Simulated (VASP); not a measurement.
# W2O (P-3m1) in VASP: a series of runs, part 2 of 2

VASP 6.6.1. The steps go on from the part before.

## 4. Single point, PBE

File INCAR:

```
ALGO     = Normal         # electronic algorithm
EDIFF    = 1E-6           # SCF threshold, eV
ENCUT    = 600            # plane-wave cutoff, eV
GGA      = PE             # functional
GGA_COMPAT= F            
ISIF     = 2              # what is computed and relaxed
ISMEAR   = 0              # smearing method
LASPH    = T              # aspherical terms in the spheres
LCHARG   = T              # write CHGCAR
LELF     = T              # ELF
LREAL    = F              # projectors in reciprocal space
LVHAR    = T            
LWAVE    = F              # write WAVECAR
NBANDS   = 43             # bands
NELM     = 120            # most SCF steps
PREC     = Accurate       # precision mode
SIGMA    = 0.2            # smearing width, eV
```

File KPOINTS:

```
k-points
0
Gamma
  4 4 3
```

File POSCAR:

```
W2O
1.0
    4.0270042154      0.0000000000      0.0000000000
   -2.0135021077      3.4874879517      0.0000000000
    0.0000000000      0.0000000000      6.0832329606
W O
4 2
Direct
    0.0000000000      0.0000000000      0.0000000000
    0.0000000000      0.0000000000      0.5000000000
    0.3333333333      0.6666666667      0.8278879937
    0.6666666667      0.3333333333      0.1721120063
    0.3333333333      0.6666666667      0.5066134062
    0.6666666667      0.3333333333      0.4933865938
```

Potentials or basis: VASP PAW PBE potentials, release 64 (W_sv, O).

Started as:

```
$ cat potpaw_PBE.64/W_sv/POTCAR potpaw_PBE.64/O/POTCAR > POTCAR
$ mpirun -np 1 vasp_std > vasp.out
```

OUTCAR:

```text
EDIFF = 1E-6
   ENCUT = 600
   GGA = PE
   ISIF = 2
   ISMEAR = 0
   LASPH = T
   LREAL = F
   NELM = 120
   PREC = Accurate

 ion  position               nearest neighbor table
   1  0.000  0.000  0.000-   3 2.55   4 2.55   4 2.55   3 2.55   4 2.55   3 2.55   2 3.04   2 3.04

   2  0.000  0.000  0.500-   5 2.33   6 2.33   6 2.33   5 2.33   6 2.33   5 2.33   1 3.04   1 3.04
                             4 3.06   3 3.06   3 3.06   4 3.06   4 3.06   3 3.06
   3  0.333  0.667  0.828-   5 1.95   1 2.55   1 2.55   1 2.55   2 3.06   2 3.06   2 3.06   4 3.13
                             4 3.13   4 3.13
   4  0.667  0.333  0.172-   6 1.95   1 2.55   1 2.55   1 2.55   2 3.06   2 3.06   2 3.06   3 3.13
                             3 3.13   3 3.13
   5  0.333  0.667  0.507-   3 1.95   2 2.33   2 2.33   2 2.33
   6  0.667  0.333  0.493-   4 1.95   2 2.33   2 2.33   2 2.33

  LATTYP: Found a hexagonal cell.
 ALAT       =     4.0270042154
 C/A-ratio  =     1.5106100305

  Lattice vectors:

 A1 = (   4.0270042154,   0.0000000000,   0.0000000000)
 A2 = (  -2.0135021077,   3.4874879517,   0.0000000000)
[... 170 lines left out ...]
 val. band max:        8.9219549505   @ k =   0.2500   0.2500   0.3333
 cond. band min:       9.0091942815   @ k =   0.2500   0.0000   0.0000
 fundamental gap:      0.0872393310
 Fermi energy:         8.9303290978

 k-point     1 :       0.0000    0.0000    0.0000
  band No.  band energies     occupation
      1     -66.4108      2.00000
      2     -65.0716      2.00000
      3     -65.0345      2.00000
      4     -64.0850      2.00000
      5     -30.7302      2.00000
      6     -30.7302      2.00000
[... 403 lines left out ...]
     42      12.4075      0.00000
     43      12.8764      0.00000

------------------------ aborting loop because EDIFF is reached ----------------------------------------

  FORCE on cell =-STRESS in cart. coord.  units (eV):
  Direction    XX          YY          ZZ          XY          YZ          ZX
  --------------------------------------------------------------------------------------
  -------------------------------------------------------------------------------------
  Total        0.4766594      0.4766594      1.0148861      0.0000000      0.0000000     -0.0000000
  in kB        8.9390106      8.9390106     19.0326231      0.0000000      0.0000000     -0.0000000
  external PRESSURE =      12.3035481 kB  Pullay stress =       0.0000000 kB

 VOLUME and BASIS-vectors are now :
 -----------------------------------------------------------------------------
  energy-cutoff  :      600.00
  volume of cell :       85.43
      direct lattice vectors                 reciprocal lattice vectors
     4.027004215  0.000000000  0.000000000     0.248323554  0.143369671  0.000000000
    -2.013502108  3.487487952  0.000000000     0.000000000  0.286739342  0.000000000
     0.000000000  0.000000000  6.083232961     0.000000000  0.000000000  0.164386274

 POSITION                                       TOTAL-FORCE (eV/Angst)
 -----------------------------------------------------------------------------------
      0.00000      0.00000      0.00000         0.000000      0.000000      0.000000
      0.00000      0.00000      3.04162         0.000000      0.000000      0.000000
     -0.00000      2.32499      5.03624         0.000000      0.000000      0.128682
      2.01350      1.16250      1.04700        -0.000000     -0.000000     -0.128682
     -0.00000      2.32499      3.08185         0.000000      0.000000     -0.159390
      2.01350      1.16250      3.00139        -0.000000     -0.000000      0.159390
 -----------------------------------------------------------------------------------
    total drift:                               -0.000000      0.000000     -0.000000

  FREE ENERGIE OF THE ION-ELECTRON SYSTEM (eV)
  ---------------------------------------------------
  free  energy   TOTEN  =       -62.0551489020 eV

  energy  without entropy=      -61.9664201836  energy(sigma->0) =      -62.01078454
```

OSZICAR:

```text
N       E                     dE             d eps       ncg     rms          rms(c)
DAV:   1     0.935603361152E+03    0.93560E+03   -0.41442E+04   774   0.200E+03
DAV:   2     0.499067433147E+01   -0.93061E+03   -0.90225E+03   810   0.609E+02
DAV:   3    -0.668424981851E+02   -0.71833E+02   -0.69315E+02   900   0.155E+02
DAV:   4    -0.691644822526E+02   -0.23220E+01   -0.22939E+01   950   0.266E+01
DAV:   5    -0.692040852190E+02   -0.39603E-01   -0.39469E-01   908   0.355E+00    0.422E+01
DAV:   6    -0.644955095066E+02    0.47086E+01   -0.52350E+01   942   0.408E+01    0.208E+01
DAV:   7    -0.635422223433E+02    0.95329E+00   -0.28275E+01   937   0.243E+01    0.123E+01
DAV:   8    -0.622838777513E+02    0.12583E+01   -0.93963E+00   987   0.157E+01    0.540E+00
DAV:   9    -0.620616523222E+02    0.22223E+00   -0.94887E-01   993   0.650E+00    0.112E+00
DAV:  10    -0.620588262932E+02    0.28260E-02   -0.11373E-01   982   0.217E+00    0.777E-01
DAV:  11    -0.620554487098E+02    0.33776E-02   -0.17903E-02   965   0.934E-01    0.262E-01
DAV:  12    -0.620551849239E+02    0.26379E-03   -0.42533E-03   980   0.414E-01    0.949E-02
DAV:  13    -0.620551372829E+02    0.47641E-04   -0.54849E-04   902   0.157E-01    0.332E-02
DAV:  14    -0.620551508157E+02   -0.13533E-04   -0.58777E-05   900   0.480E-02    0.117E-02
DAV:  15    -0.620551491665E+02    0.16491E-05   -0.62877E-06   817   0.190E-02    0.346E-03
DAV:  16    -0.620551489020E+02    0.26450E-06   -0.80141E-07   459   0.664E-03
   1 F= -.62055149E+02 E0= -.62010785E+02  d E =-.887287E-01
```

Wall time 52 s (1 thread of Intel Xeon 8481C, shared host); peak memory 0.22 GiB.

What came out:

```
Free energy            : -62.0551 eV
Pressure               : 1.2 GPa
Largest force          : 0.159 eV/Å
Band gap on the k mesh : zero (bands 34 and 35 overlap by 0.47 eV)
```

Forces on the atoms (eV/Å):
```
W    0.000  0.000  0.000
W    0.000  0.000  0.000
W    0.000  0.000  0.129
W    0.000  0.000 -0.129
O    0.000  0.000 -0.159
O    0.000  0.000  0.159
```

Stress tensor (GPa, compression positive):
```
0.89 0.00 0.00
0.00 0.89 0.00
0.00 0.00 1.90
```

Caveat: the k points lie up to 0.45 Å⁻¹ apart; spin-orbit coupling is left out, which moves the levels of the heavy elements.

## 5. Summary

| cell | k mesh | gap on the mesh (eV) | pressure (GPa) | largest force (eV/Å) |
| --- | --- | --- | --- | --- |
| a = 2.759, b = 2.759, c = 5.756 Å, angles 90.0, 90.0, 120.0°, 3 atoms, atomic positions A | 8 × 8 × 4 | none | 1.5 | 0.05 |
| a = 2.766, b = 2.766, c = 5.771 Å, angles 90.0, 90.0, 120.0°, 3 atoms, atomic positions B | 7 × 7 × 4 | none | 0.9 | 0.04 |
| a = 4.027, b = 4.027, c = 6.083 Å, angles 90.0, 90.0, 120.0°, 6 atoms, atomic positions C | 4 × 4 × 3 | none | 1.2 | 0.16 |

Alike in all rows: task single point; level PBE; potentials or basis VASP PAW PBE potentials, release 64 (W_sv, O); no spin polarisation; cutoff (eV) 600; smearing gaussian 0.2 eV.

Caveats: some runs use coarse meshes; spin-orbit coupling is left out, which moves the levels of the heavy elements.

Absolute energies hang on the potentials; compare differences alone.

The gap in the log of VASP goes by the Fermi energy; the results here count the filled bands.